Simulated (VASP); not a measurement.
# SiGe in VASP: single point with PBE+D3(BJ)

Aim: the single point of SiGe with PBE+D3(BJ).

Program: VASP 6.6.1. These are calculated values, not measurements. Logs are shortened: lines on timing, memory, paths and dates and some standing lists are left out, and cuts for length are marked.

## Step 1: The cell of the first run

The cell holds a slab with vacuum, 4 atoms: a = 3.921 Å, b = 3.921 Å, c = 18.676 Å, α = 90.00°, β = 90.00°, γ = 120.00°.

## Step 2: Single point, PBE+D3(BJ) (layers slid over each other)

Contents of INCAR:

```
PREC     = Accurate       # precision mode
ENCUT    = 410            # plane-wave cutoff, eV
EDIFF    = 1E-6           # SCF threshold, eV
ISMEAR   = 0              # smearing method
SIGMA    = 0.1            # smearing width, eV
LREAL    = F              # projectors in reciprocal space
LASPH    = T              # aspherical terms in the spheres
NELM     = 120            # most SCF steps
ALGO     = Normal         # electronic algorithm
ISIF     = 2              # what is computed and relaxed
LWAVE    = F              # write WAVECAR
LCHARG   = F              # write CHGCAR
LDIPOL   = T            
IDIPOL   = 3            
DIPOL    = 0.5 0.5 0.380
GGA      = PE             # functional
IVDW     = 12             # dispersion correction
NBANDS   = 26             # bands
GGA_COMPAT= F            
NELMDL   = -8
```

Contents of KPOINTS:

```
regular mesh
0
Gamma
  9 9 1
```

Contents of POSCAR:

```
SiGe
1.0
    3.9206516688      0.0000000000      0.0000000000
   -1.9603258344      3.3953839446      0.0000000000
    0.0000000000      0.0000000000     18.6760188852
Si Ge
2 2
Direct
    0.3333333333      0.6666666667      0.2724354411
    0.0000000000      1.3333333333      0.5180985811
    0.6666666667      0.3333333333      0.2409507094
    0.3333333333      1.0000000000      0.4866138495
```

Potentials or basis: VASP PAW PBE potentials, release 64 (Si, Ge_d).

Started as:

```bash
cat potpaw_PBE.64/Si/POTCAR potpaw_PBE.64/Ge_d/POTCAR > POTCAR
mpirun -np 1 vasp_std > vasp.out
```

OUTCAR:

```text
PREC = Accurate
   ENCUT = 410
   EDIFF = 1E-6
   ISMEAR = 0
   LREAL = F
   LASPH = T
   NELM = 120
   ISIF = 2
   GGA = PE
   IVDW = 12
   NELMDL = -8
 IVDW          = 12

 ion  position               nearest neighbor table
   1  0.333  0.667  0.272-   3 2.34   3 2.34   3 2.34
   2  0.000  0.333  0.518-   4 2.34   4 2.34   4 2.34
   3  0.667  0.333  0.241-   1 2.34   1 2.34   1 2.34
   4  0.333  0.000  0.487-   2 2.34   2 2.34   2 2.34

  LATTYP: Found a hexagonal cell.
 ALAT       =     3.9206516688
 C/A-ratio  =     4.7634986382

  Lattice vectors:

 A1 = (   3.9206516688,   0.0000000000,   0.0000000000)
 A2 = (  -1.9603258344,   3.3953839446,   0.0000000000)
 A3 = (   0.0000000000,   0.0000000000,  18.6760188852)

Analysis of symmetry for initial positions (statically):
=====================================================================
 Subroutine PRICEL returns:
 Original cell was already a primitive cell.

 Routine SETGRP: Setting up the symmetry group for a
 hexagonal supercell.

 Subroutine GETGRP returns: Found  1 space group operations
 (whereof  1 operations were pure point group operations)
 out of a pool of 24 trial point group operations.

The static configuration has the point symmetry C_1 .

Analysis of symmetry for dynamics (positions and initial velocities):
=====================================================================
 Subroutine PRICEL returns:
 Original cell was already a primitive cell.

 Routine SETGRP: Setting up the symmetry group for a
 hexagonal supercell.

 Subroutine GETGRP returns: Found  1 space group operations
 (whereof  1 operations were pure point group operations)
 out of a pool of 24 trial point group operations.

The dynamic configuration has the point symmetry C_1 .

 Subroutine INISYM returns: Found  1 space group operations
 (whereof  1 operations are pure point group operations),
 and found     1 'primitive' translations

----------------------------------------------------------------------------------------

                                     Primitive cell

  volume of cell :     248.6174

  direct lattice vectors                    reciprocal lattice vectors
     3.920651669  0.000000000  0.000000000     0.255059639  0.147258751  0.000000000
    -1.960325834  3.395383945  0.000000000     0.000000000  0.294517503  0.000000000
     0.000000000  0.000000000 18.676018885     0.000000000  0.000000000  0.053544602

  length of vectors
     3.920651669  3.920651669 18.676018885     0.294517503  0.294517503  0.053544602

  position of ions in fractional coordinates (direct lattice)
     0.333333333  0.666666667  0.272435441
     0.000000000  0.333333333  0.518098581
     0.666666667  0.333333333  0.240950709
     0.333333333  0.000000000  0.486613850

  ion indices of the primitive-cell ions
   primitive index   ion index
                 1           1
                 2           2
                 3           3
                 4           4

----------------------------------------------------------------------------------------

 KPOINTS: regular mesh

Automatic generation of k-mesh.
 Grid dimensions read from file:
 generate k-points for:    9    9    1

 Generating k-lattice:

  Cartesian coordinates                     Fractional coordinates (reciprocal lattice)
     0.028339960  0.016362083  0.000000000     0.111111111  0.000000000  0.000000000
     0.000000000  0.032724167  0.000000000     0.000000000  0.111111111  0.000000000
     0.000000000  0.000000000  0.053544602     0.000000000  0.000000000  1.000000000

  Length of vectors
     0.032724167  0.032724167  0.053544602

  Shift w.r.t. Gamma in fractional coordinates (k-lattice)
     0.000000000  0.000000000  0.000000000

 Subroutine IBZKPT returns following result:
 ===========================================

 Found     41 irreducible k-points:

 Following reciprocal coordinates:
            Coordinates               Weight
  0.000000  0.000000  0.000000      1.000000
  0.111111  0.000000  0.000000      2.000000
  0.000000  0.111111  0.000000      2.000000
 -0.111111  0.111111  0.000000      2.000000
  0.222222 -0.000000  0.000000      2.000000
  0.000000  0.222222  0.000000      2.000000
[... 16 lines left out ...]
  0.333333  0.111111  0.000000      2.000000
 -0.111111  0.444444  0.000000      2.000000
 [... further k-points ...]
   k-points           NKPTS =     41   k-points in BZ     NKDIM =     41   number of bands    NBANDS=     26
   number of dos      NEDOS =    301   number of ions     NIONS =      4
   total plane-waves  NPLWV =  98784
   dimension x,y,z NGX =    28 NGY =   28 NGZ =  126
   dimension x,y,z NGXF=    56 NGYF=   56 NGZF=  252
   ions per type =               2   2
   NGX,Y,Z   is equivalent  to a cutoff of  11.87, 11.87, 11.22 a.u.
   NGXF,Y,Z  is equivalent  to a cutoff of  23.75, 23.75, 22.43 a.u.
 SYSTEM =  unknown system
   PREC   = accura    normal or accurate (medium, high low for compatibility)
   ISTART =      0    job   : 0-new  1-cont  2-samecut
   ICHARG =      2    charge: 1-file 2-atom 10-const
   ISPIN  =      1    spin polarized calculation?
   LNONCOLLINEAR =      F non collinear calculations
   LSORBIT =      F    spin-orbit coupling
   LASPH  =      T    aspherical Exc in radial PAW
   ENCUT  =  410.0 eV  30.13 Ry    5.49 a.u.   6.47  6.47 30.83*2*pi/ulx,y,z
   NELM   =    120;   NELMIN=  2; NELMDL= -8     # of ELM steps
   EDIFF  = 0.1E-05   stopping-criterion for ELM
   LREAL  =      F    real-space projection
   EDIFFG = 0.1E-04   stopping-criterion for IOM
   NSW    =      0    number of steps for IOM
   IBRION =     -1    ionic relax: 0-MD 1-quasi-New 2-CG
   NFREE  =      0    steps in history (QN), initial steepest desc. (CG)
   ISIF   =      2    stress and relaxation
   ISYM   =      2    0-nonsym 1-usesym 2-fastsym
   POTIM  = 0.5000    time-step for ionic-motion
   TEBEG  =    0.0;   TEEND  =   0.0 temperature during run
   PSTRESS=    0.0 pullay stress
   NELECT =      36.0000    total number of electrons
   NUPDOWN=      -1.0000    fix difference up-down
   EMIN   =  10.00;   EMAX   =-10.00  energy-range for DOS
   EFERMI =   0.00;   METHOD = LEGACY
   ISMEAR =     0;   SIGMA  =   0.10  broadening in eV -4-tet -1-fermi 0-gaus
   EFERMI_NEDOS =   21; number of points for ismear=-14 and -15
   IALGO  =     38    algorithm
   IMIX   =      4    mixing-type and parameters
     AMIX     =   0.40;   BMIX     =  1.00
     AMIX_MAG =   1.60;   BMIX_MAG =  1.00
  volume/ion in A,a.u.               =      62.15       419.44
  Fermi-wavevector in a.u.,A,eV,Ry     =   0.859670  1.624541 10.055151  0.739033
  Thomas-Fermi vector in A             =   1.977060
   LORBIT       =      0    0 simple, 1 ext, 2 COOP (PROOUT), +10 PAW based schemes
   GGA     = PE    functional components
   LHFCALC =     F    Hartree Fock is set to
   AEXX    =    0.0000 exact exchange contribution
   IVDW    =    12    specifies the selected vdW correction
   LEPSILON=     F    determine dielectric tensor
   LRPA    =     F    only Hartree local field effects (RPA)
 non-spin polarized calculation
 Gauss-broadening in eV      SIGMA  =   0.10
  energy-cutoff  :      410.00
  volume of cell :      248.62
 maximum number of plane-waves:      4741
 NGX is ok and might be reduce to    28
   NGX = 13   NGY = 13   NGZ = 61

 dipolmoment           0.000000      0.000000     -0.001170 electrons x Angstroem

 number of electron      35.9999988 magnetization

 dipolmoment           0.000000      0.000000      0.008964 electrons x Angstroem

 Free energy of the ion-electron system (eV)
  ---------------------------------------------------
  ext. energy  EPLUGINS =         0.00000000
  ---------------------------------------------------
  free energy    TOTEN  =       -17.57265159 eV

  energy without entropy =      -17.57228559  energy(sigma->0) =      -17.57246859

 E-fermi :  -1.1702     XC(G=0):  -4.3468

 val. band max:       -1.3126630961   @ k =   0.3333   0.3333   0.0000
 cond. band min:      -1.0277217907   @ k =   0.3333   0.3333   0.0000
 fundamental gap:      0.2849413054
 Fermi energy:        -1.1701928358

 k-point     1 :       0.0000    0.0000    0.0000
  band No.  band energies     occupation
      1     -25.5618      2.00000
      2     -25.5577      2.00000
      3     -25.5307      2.00000
      4     -25.5301      2.00000
      5     -25.5252      2.00000
      6     -25.5249      2.00000
[... 18 lines left out ...]
     25       2.3916      0.00000
     26       2.3923      0.00000

 k-point     2 :       0.1111    0.0000    0.0000
  band No.  band energies     occupation
      1     -25.5610      2.00000
      2     -25.5569      2.00000
      3     -25.5310      2.00000
      4     -25.5302      2.00000
      5     -25.5255      2.00000
      6     -25.5250      2.00000
[... 18 lines left out ...]
     25       2.8738      0.00000
     26       2.9050      0.00000

 k-point     3 :       0.0000    0.1111    0.0000
  band No.  band energies     occupation
      1     -25.5610      2.00000
      2     -25.5568      2.00000
      3     -25.5307      2.00000
      4     -25.5305      2.00000
      5     -25.5256      2.00000
      6     -25.5249      2.00000
[... 18 lines left out ...]
     25       2.8631      0.00000
     26       2.9159      0.00000

 k-point     4 :      -0.1111    0.1111    0.0000
  band No.  band energies     occupation
      1     -25.5610      2.00000
      2     -25.5569      2.00000
      3     -25.5311      2.00000
      4     -25.5301      2.00000
      5     -25.5254      2.00000
      6     -25.5251      2.00000
[... 18 lines left out ...]
     25       2.8710      0.00000
     26       2.9081      0.00000
[... 496 lines left out ...]
      1     -25.5577      2.00000
      2     -25.5535      2.00000
      3     -25.5330      2.00000
      4     -25.5304      2.00000
      5     -25.5273      2.00000
      6     -25.5254      2.00000
[... 18 lines left out ...]
     25       3.8632      0.00000
     26       4.0553      0.00000

 k-point    23 :       0.3333    0.1111    0.0000
  band No.  band energies     occupation
      1     -25.5559      2.00000
      2     -25.5517      2.00000
      3     -25.5338      2.00000
      4     -25.5307      2.00000
      5     -25.5284      2.00000
      6     -25.5254      2.00000
[... 18 lines left out ...]
     25       4.7866      0.00000
     26       4.9860      0.00000

 k-point    24 :      -0.1111    0.4444    0.0000
  band No.  band energies     occupation
      1     -25.5559      2.00000
      2     -25.5517      2.00000
      3     -25.5336      2.00000
      4     -25.5308      2.00000
      5     -25.5286      2.00000
      6     -25.5252      2.00000
[... 18 lines left out ...]
     25       4.5882      0.00000
     26       5.0403      0.00000

 [... further k-points ...]

------------------------ aborting loop because EDIFF is reached ----------------------------------------

 vacuum level on the upper side and lower side of the slab       (xc-potential included)        -0.071        -0.159

 Edisp (eV)   -0.87338

 E8    (eV) :    -0.3851

  FORCE on cell =-STRESS in cart. coord.  units (eV):
  Direction    XX          YY          ZZ          XY          YZ          ZX
  --------------------------------------------------------------------------------------
  -------------------------------------------------------------------------------------
  Total      -0.30088    -0.27702    -0.90126     0.03529    -0.13923     0.04402
  in kB      -1.93896    -1.78523    -5.80803     0.22741    -0.89727     0.28367
  external pressure =       -3.18 kB  Pullay stress =        0.00 kB

 VOLUME and BASIS-vectors are now :
 -----------------------------------------------------------------------------
  energy-cutoff  :      410.00
  volume of cell :      248.62
      direct lattice vectors                 reciprocal lattice vectors
     3.920651669  0.000000000  0.000000000     0.255059639  0.147258751  0.000000000
    -1.960325834  3.395383945  0.000000000     0.000000000  0.294517503  0.000000000
     0.000000000  0.000000000 18.676018885     0.000000000  0.000000000  0.053544602

 POSITION                                       TOTAL-FORCE (eV/Angst)
 -----------------------------------------------------------------------------------
     -0.00000      2.26359      5.08801        -0.018021      0.022494      0.146468
     -0.65344      1.13179      9.67602        -0.006090     -0.004182     -0.039154
      1.96033      1.13179      4.50000         0.004753      0.010177      0.035024
      1.30688      0.00000      9.08801         0.019359     -0.028489     -0.142338
 -----------------------------------------------------------------------------------
    total drift:                                0.001510      0.000024      0.003415

  FREE ENERGIE OF THE ION-ELECTRON SYSTEM (eV)
  ---------------------------------------------------
  free  energy   TOTEN  =       -18.4460297207 eV

  energy  without entropy=      -18.4456637143  energy(sigma->0) =      -18.44584672

 vacuum level on the upper side and lower side of the slab         3.354         3.292
```

Wall time 8.8 min (1 thread of Intel Xeon 8259CL, shared host); peak memory 0.4 GiB.

Results:

| Property | Result |
| --- | --- |
| Free energy | -18.4460 eV |
| Largest force | 0.149 eV/Å |
| Band gap on the k mesh | 0.28 eV |
| Dispersion energy per atom | -0.218 eV |

Forces on the atoms (eV/Å):
```
Si  -0.018  0.022  0.146
Si  -0.006 -0.004 -0.039
Ge   0.005  0.010  0.035
Ge   0.019 -0.028 -0.142
```

Levels at points of the mesh, in eV from the valence-band top:
| k point | band 14 | band 15 | band 16 | band 17 | band 18 | band 19 | band 20 | band 21 | band 22 | band 23 |
| --- | --- | --- | --- | --- | --- | --- | --- | --- | --- | --- |
| (0.00, 0.00, 0.00) | -2.77 | -0.66 | -0.66 | -0.63 | -0.63 | 1.42 | 1.43 | 2.25 | 3.51 | 3.65 |

Caveat: the cell differs from its parent crystal (layers slid over each other); semilocal functionals underestimate gaps, and a narrow one can read as zero.
